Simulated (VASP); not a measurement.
Here is a VASP 6.6.1 calculation.

Contents of INCAR:

```
PREC = Accurate
ENCUT = 520
EDIFF = 1E-6
ISMEAR = -1
SIGMA = 0.05
LREAL = Auto
LASPH = True
NELM = 120
ALGO = Normal
ISIF = 2
LWAVE = False
LCHARG = False
GGA = PS
ISYM = -1
NBANDS = 168
GGA_COMPAT = False
```

KPOINTS

```
explicit points
1
Reciprocal
  0.25000000   0.25000000   0.25000000 1
```

File POSCAR:

```
Si64C
1.0
   10.8655790000      0.0000000000      0.0000000000
    0.0000000000     10.8655790000      0.0000000000
    0.0000000000      0.0000000000     10.8655790000
Si C
64 1
Direct
    0.9987160000      0.9989730000      0.9970090000
    0.0048890000      0.0050540000      0.4980180000
    0.0005350000      0.5041060000      0.0002720000
    0.0140090000      0.4886790000      0.4941740000
    0.5039070000      0.0007380000      0.0004350000
    0.4885450000      0.0141550000      0.4943800000
    0.5039390000      0.5041990000      0.9972770000
    0.5018730000      0.5020360000      0.4985800000
    0.1237040000      0.1239440000      0.1210760000
    0.1186120000      0.1187390000      0.6445980000
    0.1268970000      0.6305460000      0.1228930000
    0.1275670000      0.6234530000      0.6221720000
    0.6303250000      0.1271730000      0.1230220000
    0.6233430000      0.1277620000      0.6222450000
    0.6277180000      0.6279860000      0.1253470000
    0.6279820000      0.6281590000      0.6224310000
    0.2515570000      0.2517760000      0.0017410000
    0.2554380000      0.2552830000      0.5573390000
    0.2514540000      0.7522690000      0.9983500000
    0.2517030000      0.7517270000      0.4998400000
    0.7519180000      0.2516580000      0.9983480000
    0.7515560000      0.2518440000      0.4998230000
    0.7519180000      0.7521030000      0.9987220000
    0.7525930000      0.7528730000      0.4969620000
    0.3795300000      0.3797490000      0.1214700000
    0.3895830000      0.3895850000      0.6455220000
    0.3789200000      0.8735210000      0.1221530000
    0.3752620000      0.8804710000      0.6230780000
    0.8732620000      0.3792070000      0.1220010000
    0.8803290000      0.3754820000      0.6229540000
    0.8757840000      0.8760540000      0.1264160000
    0.8783750000      0.8785240000      0.6219440000
    0.2494030000      0.9948380000      0.2414110000
    0.2533380000      0.9971800000      0.7581870000
    0.2529410000      0.5061710000      0.2432680000
    0.2499280000      0.5077460000      0.7579960000
    0.7512720000      0.0018960000      0.2507460000
    0.7498470000      0.0016450000      0.7455090000
    0.7511390000      0.5020550000      0.2503500000
    0.7542720000      0.5024240000      0.7459720000
    0.3632760000      0.1371950000      0.3519750000
    0.3775910000      0.1267870000      0.8789450000
    0.3755660000      0.6266470000      0.3745290000
    0.3793150000      0.6321320000      0.8752490000
    0.8768650000      0.1281100000      0.3745780000
    0.8725080000      0.1248470000      0.8750470000
    0.8818380000      0.6215190000      0.3756520000
    0.8770360000      0.6277560000      0.8730150000
    0.9945340000      0.2497230000      0.2412890000
    0.9969860000      0.2534720000      0.7580890000
    0.0016270000      0.7514760000      0.2507200000
    0.0015410000      0.7500080000      0.7454730000
    0.5059100000      0.2532610000      0.2433550000
    0.5075990000      0.2499720000      0.7581160000
    0.5017870000      0.7513750000      0.2504560000
    0.5022790000      0.7544830000      0.7459680000
    0.1369660000      0.3634300000      0.3518580000
    0.1266030000      0.3777810000      0.8788180000
    0.1278900000      0.8769390000      0.3746080000
    0.1245740000      0.8728010000      0.8750550000
    0.6265960000      0.3757920000      0.3745140000
    0.6318740000      0.3796410000      0.8753000000
    0.6212420000      0.8820740000      0.3757120000
    0.6275180000      0.8772820000      0.8731150000
    0.2472430000      0.2474640000      0.3966940000
```

Potentials or basis: VASP PAW PBE potentials, release 64 (Si, C).

Launch:

```console
$ cat potpaw_PBE.64/Si/POTCAR potpaw_PBE.64/C/POTCAR > POTCAR
$ mpirun -np 1 vasp_std > vasp.out
```

(1) What does it give for the largest force?

(2) Predict the pressure.

Results:

(1) 0.057 eV/Å.

(2) 0.7 GPa.

Caveat: the PAW data sets were made with another functional, which shifts forces and pressure a little.

The PBEsol single point behind this (65 atoms in its input) took 6.5 min on one MPI rank of Intel Xeon 6975P-C (Granite Rapids). The host was shared with other jobs, which can slow a run.
